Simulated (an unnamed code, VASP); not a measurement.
**Two plane-wave programs on Co**

The input INCAR:

```
PREC = Accurate ; ENCUT = 690
EDIFF = 1E-6 ; ISMEAR = -1
SIGMA = 0.05 ; LREAL = F
LASPH = T ; NELM = 200
ALGO = Normal ; ISIF = 2
LWAVE = F ; LCHARG = T
ISPIN = 2 ; MAGMOM = 1.729 1.729
LORBIT = 11 ; LMAXMIX = 4
GGA = RP ; LELF = T
LVHAR = T ; NBANDS = 28
GGA_COMPAT = F
```

The input KPOINTS:

```
regular mesh
0
Gamma
  23 23 13
```

File POSCAR:

```
Co
1.0
    2.5847150964      0.0000000000      0.0000000000
   -1.2923575482      2.2384289350      0.0000000000
    0.0000000000      0.0000000000      4.1751918112
Co
2
Direct
    0.3333333333      0.6666666667      0.2500000000
    0.6666666667      0.3333333333      0.7500000000
```

Input for the unnamed code:

```yaml
crystal:
  lattice:
    - [2.5847150915, 0.0, 0.0]
    - [-1.2923575457, 2.2384289308, 0.0]
    - [0.0, 0.0, 4.1751918169]
  atoms:
    - { symbol: Co, position: [0.3333333333, 0.6666666667, 0.25], spin: 1.729 }
    - { symbol: Co, position: [0.6666666667, 0.3333333333, 0.75], spin: 1.729 }
hamiltonian:
  xc: rpbe
  pseudopotentials:
    kind: paw
    paw:
      Co: "pseudopotentials/Co.paw"
basis:
  ecutwfc: 420
  fft_grid_basis: typed
kpoints:
  mp_grid: { grid: [23, 23, 13], shift: [0, 0, 0] }
magnetization:
  spin_polarized: true
scf:
  occupations: { method: fermi_dirac, width: 0.05 }
output:
  stress: true
```

Alike in both runs: task single point; functional RPBE; k mesh 23 × 23 × 13; occupations fermi-dirac, width 0.05 eV; collinear spin.

```csv
,VASP,unnamed code
version,VASP 6.6.1,unnamed code
potentials or method,"VASP PAW PBE potentials, release 64 (Co_sv)","plane waves (420 eV) with PAW, scalar-relativistic"
plane-wave cutoff (eV),690,420
valence electrons in the cell,34,34
```

VASP gave:

* pressure (GPa): -13.6
* traceless stress, the component that is largest in VASP (GPa): 0.40
* net moment per atom (μB): 1.71
* size of the moment on the site where the two differ most (μB): 1.80

Task: Which values does the unnamed code return?

Result: Pressure (GPa): -12.5; traceless stress, the component that is largest in VASP (GPa): 0.43; net moment per atom (μB): 1.71; size of the moment on the site where the two differ most (μB): 1.80.

VASP's potentials were made for PBE, not for RPBE. Site moments also hang on the region over which each program counts them.
